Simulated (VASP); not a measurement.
Fe: single point with PBE

Crystal: Fe.

```xyz
2
Lattice="2.8832 0.0000 0.0000 0.0000 2.8832 0.0000 0.0000 0.0000 2.8832" Properties=species:S:1:pos:R:3 pbc="T T T"
Fe    0.0000    0.0000    0.0000
Fe    1.4993    1.4416    1.4416
```

```
Program                : VASP 6.6.1
Task                   : single point
Functional             : PBE
Potentials or basis    : VASP PAW PBE potentials, release 64 (Fe)
Cutoff                 : 600 eV
k mesh                 : 2 × 2 × 2
Occupations            : fermi-dirac, width 0.272114 eV
Spin                   : non-collinear spin, typed start
Starting moments       : [[0.0, 0.0, 2.0], [0.894, 0.0, 1.789]] μB
Dipole correction      : no
Further INCAR settings : ALGO = Normal; EDIFF = 1e-06; NBANDS = 28
```

The pressure is 12.3 GPa and the largest force is 0.090 eV/Å. The band gap on the k mesh is zero (bands 16 and 17 overlap by 0.13 eV), the net moment is 5.49 μB per cell and the valence electrons inside the program's atomic spheres are Fe 7.18.

Forces on the atoms (eV/Å):
```
Fe   0.090  0.000  0.000
Fe  -0.090  0.000  0.000
```

Stress tensor (GPa, compression positive):
```
11.76  0.00  0.00
 0.00 12.59  0.00
 0.00  0.00 12.59
```

Levels at points of the mesh, in eV from the Fermi level:
```tsv
k point	band 14	band 15	band 16	band 17	band 18	band 19
(0.00, 0.00, 0.00)	-0.51	-0.19	-0.19	-0.19	1.50	1.53
(0.50, 0.00, 0.00)	-0.51	-0.45	-0.17	-0.01	-0.01	0.01
(0.00, 0.50, 0.00)	-0.78	-0.31	-0.31	-0.04	-0.04	0.06
(0.00, 0.00, 0.50)	-0.78	-0.31	-0.31	-0.04	-0.04	0.06
(0.50, 0.50, 0.00)	-0.20	-0.06	-0.06	0.51	0.51	1.42
(0.00, 0.50, 0.50)	-0.22	-0.08	-0.08	0.53	0.53	1.38
(0.50, 0.00, 0.50)	-0.20	-0.06	-0.06	0.51	0.51	1.42
(0.50, 0.50, 0.50)	-1.23	-1.23	-1.23	1.81	1.81	1.82
```

Moments on the atoms (μB; x, y, z):
```
Fe  0.27 0.01 2.64
Fe  0.94 0.01 2.48
```

Wall time 72 s on 1 thread of Intel Xeon 8481C (shared host), peak memory 0.19 GiB.

Caveat: the k points lie up to 1.09 Å⁻¹ apart, too coarse for converged energies, forces and pressures; so wide a smearing shifts energies and pressures.
